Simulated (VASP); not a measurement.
The system is RuBr5.

```xyz
6
Lattice="4.9682 0.0000 0.0000 -2.4841 4.3026 0.0000 0.0000 0.0000 8.8711" Properties=species:S:1:pos:R:3 pbc="T T T"
Ru    0.0000    0.0000    4.4356
Br    0.0000    0.0000    1.3231
Br    0.0000    0.0000    7.5480
Br    2.5321    0.0000    4.4356
Br   -1.2661    2.1929    4.4356
Br    1.2180    2.1097    4.4356
```

The cell was generated, and may not be a known phase.

```yaml
Program: VASP 6.6.1
Task: relaxation of cell and atoms
Functional: PBE
Potentials_or_basis: VASP PAW PBE potentials, release 64 (Ru_pv, Br)
Cutoff: 600 eV
k_mesh: 3 × 3 × 2
Occupations: gaussian, width 0.15 eV
Spin: collinear spin, ferromagnetic start
Starting_moments: "[1.0, 0.0, 0.0, 0.0, 0.0, 0.0] μB"
```

At the start: pressure 14.4 GPa; volume 31.60 Å³/atom.

**Question.** Where does the relaxation end?

**Answer.** Over 36 steps the energy falls by 1226.4 meV/atom and the volume is 64.34 Å³/atom (+103.6 %); space group P6/mmm (No. 191, to 0.1 Å) before, P-62m (No. 189, to 0.1 Å); moment 0.00 μB per cell.

The path:
```csv
step,energy change (eV),largest force (eV/Å),pressure (GPa),volume (Å³)
1,0.0000,0.6208,14.41,189.63
2,-3.3871,1.3701,-3.63,272.24
3,-3.6719,1.0369,-1.62,242.14
4,-3.6806,1.0777,-2.03,246.19
5,-3.6800,1.0656,-1.92,245.01
6,-4.1744,2.0173,-1.22,232.20
7,-3.3606,0.4521,10.44,193.61
8,-4.3551,2.4786,-0.16,223.20
9,-4.4041,2.7542,3.57,207.08
10,-4.4788,2.8488,1.51,214.22
11,-4.7170,2.8401,2.42,211.88
12,-4.6084,1.5977,6.91,205.49
13,-4.8534,2.1685,3.58,209.68
14,-4.8672,0.9682,4.61,208.08
15,-5.1265,0.7212,4.19,213.37
16,-5.1960,1.7558,4.14,217.35
17,-5.5996,0.7192,1.45,227.60
18,-5.7228,0.8104,-0.16,236.11
19,-5.7318,0.8388,-0.58,238.82
20,-5.7321,0.8442,-0.65,239.35
21,-5.7922,0.8668,-0.54,239.52
22,-5.9598,0.9180,-0.10,239.99
23,-6.2156,0.8239,1.37,240.67
24,-5.5273,2.2187,8.09,241.05
25,-6.2407,0.7179,1.93,240.79
26,-6.2535,0.4435,2.88,240.93
27,-6.2878,0.3877,2.96,242.48
28,-6.3771,0.1523,3.23,247.14
29,-6.4526,0.6690,4.03,256.61
30,-6.6670,0.5761,3.17,266.81
31,-7.0803,0.3608,1.38,298.97
32,-7.3302,0.3681,-0.10,370.65
33,-7.3350,0.3878,-0.18,379.36
34,-7.3374,0.4078,-0.26,388.82
35,-7.3558,0.1264,-0.05,386.96
36,-7.3582,0.0269,0.05,386.04
```

Final structure:
```
Ru Br
1.0
     6.80091    0.00000    0.00000
    -3.40046    5.88976    0.00000
     0.00000    0.00000    9.63762
Ru Br
1 5
Direct
  0.00000 0.00000 0.50000
  0.00000 0.00000 0.24588
  0.00000 0.00000 0.75412
  0.65494 0.00000 0.50000
  0.00000 0.65494 0.50000
  0.34506 0.34506 0.50000
```

Caveat: the k points lie up to 0.36 Å⁻¹ apart in the final cell; the volume moved by over 15 % at a fixed basis, so the end points are rough; this functional lacks dispersion, which binds layers or chains, so the pressure and a relaxed spacing across them are unreliable.

Time and hardware: the PBE cell relaxation behind this (6 atoms in its input) took 55 min of wall time on one MPI rank of Intel Xeon Platinum 8559C (Emerald Rapids). The command was `mpirun -np 1 vasp_std > vasp.out`. The host was shared, so the time is rough.
